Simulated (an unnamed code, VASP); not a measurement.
## Two plane-wave programs on Ti

POSCAR

```
Ti
1.0
    2.8897790207      0.0000000000      0.0000000000
   -1.4448895104      2.5026220433      0.0000000000
    0.0000000000      0.0000000000      4.5844629888
Ti
2
Direct
    0.6666666667      0.3333333333      0.7500000000
    0.3333333333      0.6666666667      0.2500000000
```

INCAR.step1

```
ALGO     = Normal         # electronic algorithm
EDIFF    = 1E-5           # SCF threshold, eV
ENCUT    = 520            # plane-wave cutoff, eV
GGA      = PE             # functional
ISIF     = 2              # what is computed and relaxed
ISMEAR   = -1             # smearing method
LASPH    = True           # aspherical terms in the spheres
LCHARG   = False          # write CHGCAR
LREAL    = False          # projectors in reciprocal space
LWAVE    = True           # write WAVECAR
NBANDS   = 19             # bands
NELM     = 100            # most SCF steps
PREC     = Accurate       # precision mode
SIGMA    = 0.05           # smearing width, eV
```

File INCAR.step2:

```
AEXX     = 0.5            # exact-exchange fraction
ALGO     = Normal         # electronic algorithm
EDIFF    = 1E-7           # SCF threshold, eV
ENCUT    = 520            # plane-wave cutoff, eV
ISIF     = 2              # what is computed and relaxed
ISMEAR   = -1             # smearing method
ISTART   = 1            
LASPH    = True           # aspherical terms in the spheres
LCHARG   = False          # write CHGCAR
LHFCALC  = True           # exact exchange
LMIXTAU  = True         
LREAL    = False          # projectors in reciprocal space
LWAVE    = False          # write WAVECAR
METAGGA  = R2SCAN         # meta-GGA
NBANDS   = 19             # bands
NELM     = 100            # most SCF steps
PREC     = Accurate       # precision mode
PRECFOCK = Normal       
SIGMA    = 0.05           # smearing width, eV
```

KPOINTS

```
k-points
0
Gamma
  5 5 3
```

input.yaml

```yaml
crystal:
  lattice:
    - [2.8897790207, 0.0, 0.0]
    - [-1.4448895104, 2.5026220433, 0.0]
    - [0.0, 0.0, 4.5844629888]
  atoms:
    - { symbol: Ti, position: [0.6666666667, 0.3333333333, 0.75] }
    - { symbol: Ti, position: [0.3333333333, 0.6666666667, 0.25] }
hamiltonian:
  xc: r2scan50
  pseudopotentials: { kind: paw }
kpoints:
  mp_grid: { grid: [5, 5, 3] }
scf:
  occupations: { method: fermi_dirac, width: 0.05 }
output:
  forces: true
  stress: true
  eigenvalues: true
  write_density: true
  write_potential: true
  elf: true
  volumetric_format: npy
```

Alike in both runs: task single point; functional r2SCAN50; k mesh 5 × 5 × 3; occupations fermi-dirac, width 0.05 eV; no spin polarisation.

|  | VASP | unnamed code |
| --- | --- | --- |
| version | VASP 6.6.1 | unnamed code |
| potentials or method | VASP PAW PBE potentials, release 64 (Ti_sv) | unnamed-code PAW |
| plane-wave cutoff (eV) | 520 | 500 |
| valence electrons in the cell | 24 | 24 |

The unnamed code gave:

- gap on the k mesh at the Fermi level (eV): none
- pressure (GPa): 4.0
- traceless stress, the component that is largest in VASP (GPa): -2.27

Question: What did VASP give for the same quantities?

Answer: gap on the k mesh at the Fermi level (eV): none; pressure (GPa): 2.9; traceless stress, the component that is largest in VASP (GPa): -1.11.

VASP's potentials were made for PBE, not for r2SCAN50. A gap of «none» marks a metal or a gap that the smearing closes. The functional is the same, so the differences come from potentials, cutoffs and numerics.

The k mesh is coarse, so the values compare programs but aren't converged.

Time and hardware:

|  | VASP | unnamed code |
| --- | --- | --- |
| wall time | not given | 25 s |
| run on | 1 core | 2 threads |
| processor | Intel Xeon Platinum 8375C (Ice Lake) | Arm Neoverse V2 |
| launch command | `mpirun -np 1 vasp_std > vasp.out` | `dft run input.yaml --threads 2 --pin off --max-ram 5632MiB --backend cpu --events-out ev --progress --plain --runs-dir out` |

Each run was timed once on a host shared with other jobs, which can slow it. A run may also have computed things that aren't shown. The unnamed code was a development build. These times show the scale of the cost.
